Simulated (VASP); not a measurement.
Here is a VASP 6.6.1 calculation.

Contents of INCAR:

```
SYSTEM = TiSi2
PREC = Accurate
ENCUT = 520
EDIFF = 1E-7
ISMEAR = 0
SIGMA = 0.1
LREAL = .FALSE.
LASPH = .TRUE.
NELM = 80
ALGO = Normal
ISIF = 2
LWAVE = .FALSE.
LCHARG = .FALSE.
GGA = CA
NBANDS = 29
```

Contents of KPOINTS:

```
Automatic mesh
0
G
  14 14 14
  0 0 0
```

Contents of POSCAR:

```
TiSi2
1.0
    1.7427936086     -6.6293954754      0.0000000000
    1.7427936086      6.6293954754      0.0000000000
    0.0000000000      0.0000000000      3.5318353977
Ti Si
2 4
Direct
    0.8974856099      0.1025143901      0.7500000000
    0.1025143901      0.8974856099      0.2500000000
    0.5598230009      0.4401769991      0.7500000000
    0.4401769991      0.5598230009      0.2500000000
    0.2495338848      0.7504661152      0.7500000000
    0.7504661152      0.2495338848      0.2500000000
```

Potentials or basis: VASP PAW LDA potentials, release 64 (Ti_sv, Si).

The run is started by

```bash
$ cat potpaw_LDA.64/Ti_sv/POTCAR potpaw_LDA.64/Si/POTCAR > POTCAR
$ mpirun -np 1 vasp_std > vasp.out
```

Task: Estimate the band gap on the k mesh.

Result: Zero (bands 20 and 21 overlap by 1.09 eV).

Task: What does it give for the pressure?

Result: 0.2 GPa.

Forces on the atoms (eV/Å):
```
Ti   0.000 -0.002  0.000
Ti   0.000  0.002  0.000
Si   0.000  0.002  0.000
Si   0.000 -0.002  0.000
Si   0.000  0.000  0.000
Si   0.000  0.000  0.000
```

Time and hardware: the LDA single point behind this (6 atoms in its input) took 34 min on one MPI rank of Intel Xeon 8259CL. The host was shared with other jobs, which can slow a run.
